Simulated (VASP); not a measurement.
# Zn (Fm-3m) in VASP: single point with PBE

Aim: the single point of Zn with PBE.

Everything below comes from runs of VASP 6.6.1. Logs are shortened: lines on timing, memory, paths and dates and some standing lists are left out, and cuts for length are marked.

## Step 1: The cell of the first run

The structure is cubic, space group Fm-3m (No. 225). Conventional cell: a = 3.928 Å, b = 3.928 Å, c = 3.928 Å, α = 90.00°, β = 90.00°, γ = 90.00°. Within 3.7 Å of Zn (site symmetry m-3m) lie 12 Zn at 2.78 Å.

This isn't the form of Zn at room conditions, which is hcp.

## Step 2: Single point, PBE

Input file POSCAR:

```
Zn
1.0
    0.0000000000      1.9641137612      1.9641137612
    1.9641137612      0.0000000000      1.9641137612
    1.9641137612      1.9641137612      0.0000000000
Zn
1
Direct
    0.0000000000      0.0000000000      0.0000000000
```

Input file INCAR.step1:

```
SYSTEM = Zn
ALGO     = Normal         ! electronic algorithm
EDIFF    = 1E-6           ! SCF threshold, eV
ENCUT    = 400            ! plane-wave cutoff, eV
GGA      = PE             ! functional
GGA_COMPAT= .False.      
ISIF     = 2              ! what is computed and relaxed
ISMEAR   = 0              ! smearing method
LASPH    = .True.         ! aspherical terms in the spheres
LCHARG   = .True.         ! write CHGCAR
LORBIT   = 11             ! projections on sites
LREAL    = .False.        ! projectors in reciprocal space
LWAVE    = .False.        ! write WAVECAR
NBANDS   = 12             ! bands
NEDOS    = 2001           ! points of the DOS
NELM     = 120            ! most SCF steps
PREC     = Accurate       ! precision mode
SIGMA    = 0.05           ! smearing width, eV
```

Input file KPOINTS.step1:

```
k-points
0
Gamma
  18 18 18
  0 0 0
```

Input file INCAR.step2:

```
SYSTEM = Zn
ALGO     = Normal         ! electronic algorithm
EDIFF    = 1E-6           ! SCF threshold, eV
ENCUT    = 400            ! plane-wave cutoff, eV
GGA      = PE             ! functional
GGA_COMPAT= .False.      
ICHARG   = 11             ! starting density
ISIF     = 2              ! what is computed and relaxed
ISMEAR   = -5             ! smearing method
LASPH    = .True.         ! aspherical terms in the spheres
LCHARG   = .False.        ! write CHGCAR
LORBIT   = 10             ! projections on sites
LREAL    = .False.        ! projectors in reciprocal space
LWAVE    = .False.        ! write WAVECAR
NBANDS   = 12             ! bands
NEDOS    = 2001           ! points of the DOS
NELM     = 120            ! most SCF steps
PREC     = Accurate       ! precision mode
SIGMA    = 0.05           ! smearing width, eV
```

Input file KPOINTS.step2:

```
k-points
0
Gamma
  27 27 27
  0 0 0
```

Potentials or basis: VASP PAW PBE potentials, release 64 (Zn).

On the command line:

```sh
$ cat potpaw_PBE.64/Zn/POTCAR > POTCAR
$ cp INCAR.step1 INCAR
$ cp KPOINTS.step1 KPOINTS
$ mpirun -np 1 vasp_std > vasp.out
$ cp INCAR.step2 INCAR
$ cp KPOINTS.step2 KPOINTS
$ mpirun -np 1 vasp_std > vasp.out
```

OUTCAR:

```text
SYSTEM = Zn
   EDIFF = 1E-6
   ENCUT = 400
   GGA = PE
   ICHARG = 11
   ISIF = 2
   ISMEAR = -5
   LASPH = .True.
   LORBIT = 10
   LREAL = .False.
   NELM = 120
   PREC = Accurate

 ion  position               nearest neighbor table
   1  0.000  0.000  0.000-

  LATTYP: Found a face centered cubic cell.
 ALAT       =     3.9282275224

  Lattice vectors:

 A1 = (   0.0000000000,   1.9641137612,   1.9641137612)
 A2 = (   1.9641137612,   0.0000000000,   1.9641137612)
 A3 = (   1.9641137612,   1.9641137612,   0.0000000000)

Analysis of symmetry for initial positions (statically):
=====================================================================
 Subroutine PRICEL returns:
 Original cell was already a primitive cell.

 Routine SETGRP: Setting up the symmetry group for a
 face centered cubic supercell.

 Subroutine GETGRP returns: Found 48 space group operations
 (whereof 48 operations were pure point group operations)
 out of a pool of 48 trial point group operations.

The static configuration has the point symmetry O_h .

Analysis of symmetry for dynamics (positions and initial velocities):
=====================================================================
 Subroutine PRICEL returns:
 Original cell was already a primitive cell.

 Routine SETGRP: Setting up the symmetry group for a
 face centered cubic supercell.

 Subroutine GETGRP returns: Found 48 space group operations
 (whereof 48 operations were pure point group operations)
 out of a pool of 48 trial point group operations.

The dynamic configuration has the point symmetry O_h .

 Subroutine INISYM returns: Found 48 space group operations
 (whereof 48 operations are pure point group operations),
 and found     1 'primitive' translations

----------------------------------------------------------------------------------------

                                     Primitive cell

  volume of cell :      15.1541

  direct lattice vectors                    reciprocal lattice vectors
     0.000000000  1.964113761  1.964113761    -0.254567739  0.254567739  0.254567739
     1.964113761  0.000000000  1.964113761     0.254567739 -0.254567739  0.254567739
     1.964113761  1.964113761  0.000000000     0.254567739  0.254567739 -0.254567739

  length of vectors
     2.777676319  2.777676319  2.777676319     0.440924259  0.440924259  0.440924259

  position of ions in fractional coordinates (direct lattice)
     0.000000000  0.000000000  0.000000000

  ion indices of the primitive-cell ions
   primitive index   ion index
                 1           1

----------------------------------------------------------------------------------------

 KPOINTS: k-points

Automatic generation of k-mesh.
 Grid dimensions read from file:
 generate k-points for:   27   27   27

 Generating k-lattice:

  Cartesian coordinates                     Fractional coordinates (reciprocal lattice)
    -0.009428435  0.009428435  0.009428435     0.037037037  0.000000000  0.000000000
     0.009428435 -0.009428435  0.009428435     0.000000000  0.037037037  0.000000000
     0.009428435  0.009428435 -0.009428435     0.000000000  0.000000000  0.037037037

  Length of vectors
     0.016330528  0.016330528  0.016330528

  Shift w.r.t. Gamma in fractional coordinates (k-lattice)
     0.000000000  0.000000000  0.000000000

 TETIRR: Found   2653 inequivalent tetrahedra from   118098

 Subroutine IBZKPT returns following result:
 ===========================================

 Found    560 irreducible k-points:

 Following reciprocal coordinates:
            Coordinates               Weight
  0.000000  0.000000  0.000000      1.000000
  0.037037  0.000000  0.000000      8.000000
  0.074074  0.000000  0.000000      8.000000
  0.111111  0.000000  0.000000      8.000000
  0.148148  0.000000  0.000000      8.000000
  0.185185  0.000000  0.000000      8.000000
[... 16 lines left out ...]
  0.333333  0.037037  0.000000     24.000000
  0.370370  0.037037  0.000000     24.000000
 [... further k-points ...]
   k-points           NKPTS =    560   k-points in BZ     NKDIM =    560   number of bands    NBANDS=     12
   number of dos      NEDOS =   2001   number of ions     NIONS =      1
   total plane-waves  NPLWV =   5832
   dimension x,y,z NGX =    18 NGY =   18 NGZ =   18
   dimension x,y,z NGXF=    36 NGYF=   36 NGZF=   36
   ions per type =               1
   NGX,Y,Z   is equivalent  to a cutoff of  10.77, 10.77, 10.77 a.u.
   NGXF,Y,Z  is equivalent  to a cutoff of  21.55, 21.55, 21.55 a.u.
 SYSTEM =  Zn
   PREC   = accura    normal or accurate (medium, high low for compatibility)
   ISTART =      0    job   : 0-new  1-cont  2-samecut
   ICHARG =     11    charge: 1-file 2-atom 10-const
   ISPIN  =      1    spin polarized calculation?
   LNONCOLLINEAR =      F non collinear calculations
   LSORBIT =      F    spin-orbit coupling
   LASPH  =      T    aspherical Exc in radial PAW
   ENCUT  =  400.0 eV  29.40 Ry    5.42 a.u.   4.53  4.53  4.53*2*pi/ulx,y,z
   NELM   =    120;   NELMIN=  2; NELMDL=  0     # of ELM steps
   EDIFF  = 0.1E-05   stopping-criterion for ELM
   LREAL  =      F    real-space projection
   EDIFFG = 0.1E-04   stopping-criterion for IOM
   NSW    =      0    number of steps for IOM
   IBRION =     -1    ionic relax: 0-MD 1-quasi-New 2-CG
   NFREE  =      0    steps in history (QN), initial steepest desc. (CG)
   ISIF   =      2    stress and relaxation
   ISYM   =      2    0-nonsym 1-usesym 2-fastsym
   POTIM  = 0.5000    time-step for ionic-motion
   TEBEG  =    0.0;   TEEND  =   0.0 temperature during run
   PSTRESS=    0.0 pullay stress
   NELECT =      12.0000    total number of electrons
   NUPDOWN=      -1.0000    fix difference up-down
   EMIN   =  10.00;   EMAX   =-10.00  energy-range for DOS
   EFERMI =   0.00;   METHOD = LEGACY
   ISMEAR =    -5;   SIGMA  =   0.05  broadening in eV -4-tet -1-fermi 0-gaus
   EFERMI_NEDOS =   21; number of points for ismear=-14 and -15
   IALGO  =     38    algorithm
   IMIX   =      4    mixing-type and parameters
     AMIX     =   0.40;   BMIX     =  1.00
     AMIX_MAG =   1.60;   BMIX_MAG =  1.00
  volume/ion in A,a.u.               =      15.15       102.26
  Fermi-wavevector in a.u.,A,eV,Ry     =   1.514579  2.862139 31.211080  2.293950
  Thomas-Fermi vector in A             =   2.624218
   LORBIT       =     10    0 simple, 1 ext, 2 COOP (PROOUT), +10 PAW based schemes
   GGA     = PE    functional components
   LHFCALC =     F    Hartree Fock is set to
   AEXX    =    0.0000 exact exchange contribution
   IVDW    =     0    specifies the selected vdW correction
   LEPSILON=     F    determine dielectric tensor
   LRPA    =     F    only Hartree local field effects (RPA)
 non-spin polarized calculation
 Fermi weights with tetrahedron method with Bloechl corrections
  energy-cutoff  :      400.00
  volume of cell :       15.15
 maximum number of plane-waves:       291

 number of electron      12.0000021 magnetization

 Free energy of the ion-electron system (eV)
  ---------------------------------------------------
  ext. energy  EPLUGINS =         0.00000000
  ---------------------------------------------------
  free energy    TOTEN  =        -1.08432751 eV

  energy without entropy =       -1.08432751  energy(sigma->0) =       -1.08432751

 E-fermi :   3.0829     XC(G=0): -11.5822

 val. band max:        3.1558829614   @ k =  -0.3704   0.3333   0.0741
 cond. band min:       3.0034780876   @ k =  -0.4074   0.2593   0.0000
 fundamental gap:     -0.1524048737
 Fermi energy:         3.0828940889

 k-point     1 :       0.0000    0.0000    0.0000
  band No.  band energies     occupation
      1      -7.2718      2.00000
      2      -4.5283      2.00000
      3      -4.5283      2.00000
      4      -4.5283      2.00000
      5      -4.1496      2.00000
      6      -4.1496      2.00000
      7      21.3736      0.00000
      8      21.3736      0.00000
      9      21.3736      0.00000
     10      21.9922      0.00000
     11      24.1531      0.00000
     12      24.1531      0.00000

 k-point     2 :       0.0370    0.0000    0.0000
  band No.  band energies     occupation
      1      -7.2302      2.00000
      2      -4.5319      2.00000
      3      -4.5234      2.00000
      4      -4.5234      2.00000
      5      -4.1511      2.00000
      6      -4.1511      2.00000
      7      20.4659      0.00000
      8      21.2223      0.00000
      9      21.2223      0.00000
     10      21.8413      0.00000
     11      24.3747      0.00000
     12      24.3747      0.00000

 k-point     3 :       0.0741    0.0000    0.0000
  band No.  band energies     occupation
      1      -7.1063      2.00000
      2      -4.5416      2.00000
      3      -4.5096      2.00000
      4      -4.5096      2.00000
      5      -4.1546      2.00000
      6      -4.1546      2.00000
      7      18.7450      0.00000
      8      20.8681      0.00000
      9      20.8681      0.00000
     10      21.7692      0.00000
     11      24.9392      0.00000
     12      24.9392      0.00000
[... 286 lines left out ...]
 k-point    23 :       0.3333    0.0370    0.0000
  band No.  band energies     occupation
      1      -5.2892      2.00000
      2      -4.4826      2.00000
      3      -4.4670      2.00000
      4      -4.0875      2.00000
      5      -3.9802      2.00000
      6      -3.4639      2.00000
      7       7.4489      0.00000
      8      17.8675      0.00000
      9      18.9695      0.00000
     10      20.7685      0.00000
     11      23.2887      0.00000
     12      24.4649      0.00000

 k-point    24 :       0.3704    0.0370    0.0000
  band No.  band energies     occupation
      1      -5.2492      2.00000
      2      -4.5014      2.00000
      3      -4.4849      2.00000
      4      -4.0174      2.00000
      5      -3.9373      2.00000
      6      -2.7809      2.00000
      7       5.9933      0.00000
      8      17.7927      0.00000
      9      18.7547      0.00000
     10      20.3994      0.00000
     11      23.0855      0.00000
     12      23.8410      0.00000

 [... further k-points ...]

------------------------ aborting loop because EDIFF is reached ----------------------------------------

  FORCE on cell =-STRESS in cart. coord.  units (eV):
  Direction    XX          YY          ZZ          XY          YZ          ZX
  --------------------------------------------------------------------------------------
  -------------------------------------------------------------------------------------
  Total       -0.0663445     -0.0663445     -0.0663445      0.0000000      0.0000000     -0.0000000
  in kB       -7.0143188     -7.0143188     -7.0143188      0.0000000      0.0000000     -0.0000000
  external PRESSURE =      -7.0143188 kB  Pullay stress =       0.0000000 kB

 VOLUME and BASIS-vectors are now :
 -----------------------------------------------------------------------------
  energy-cutoff  :      400.00
  volume of cell :       15.15
      direct lattice vectors                 reciprocal lattice vectors
     0.000000000  1.964113761  1.964113761    -0.254567739  0.254567739  0.254567739
     1.964113761  0.000000000  1.964113761     0.254567739 -0.254567739  0.254567739
     1.964113761  1.964113761  0.000000000     0.254567739  0.254567739 -0.254567739

 POSITION                                       TOTAL-FORCE (eV/Angst)
 -----------------------------------------------------------------------------------
      0.00000      0.00000      0.00000        -0.000000     -0.000000     -0.000000
 -----------------------------------------------------------------------------------
    total drift:                               -0.000000     -0.000000     -0.000000

  FREE ENERGIE OF THE ION-ELECTRON SYSTEM (eV)
  ---------------------------------------------------
  free  energy   TOTEN  =        -1.0843275089 eV

  energy  without entropy=       -1.0843275089  energy(sigma->0) =       -1.08432751

 total charge

# of ion       s       p       d       tot
------------------------------------------
    1        0.600   0.425   9.724  10.749
```

Wall time 41 s (1 thread of Intel Xeon 8481C, shared host); peak memory 0.18 GiB.

Results:

```yaml
Valence_electrons_inside_the_program's_atomic_spheres: Zn 10.75
```

Levels at points of the mesh, in eV from the Fermi level:
| k point | band 4 | band 5 | band 6 | band 7 | band 8 | band 9 |
| --- | --- | --- | --- | --- | --- | --- |
| (0.00, 0.00, 0.00) | -7.61 | -7.23 | -7.23 | 18.29 | 18.29 | 18.29 |
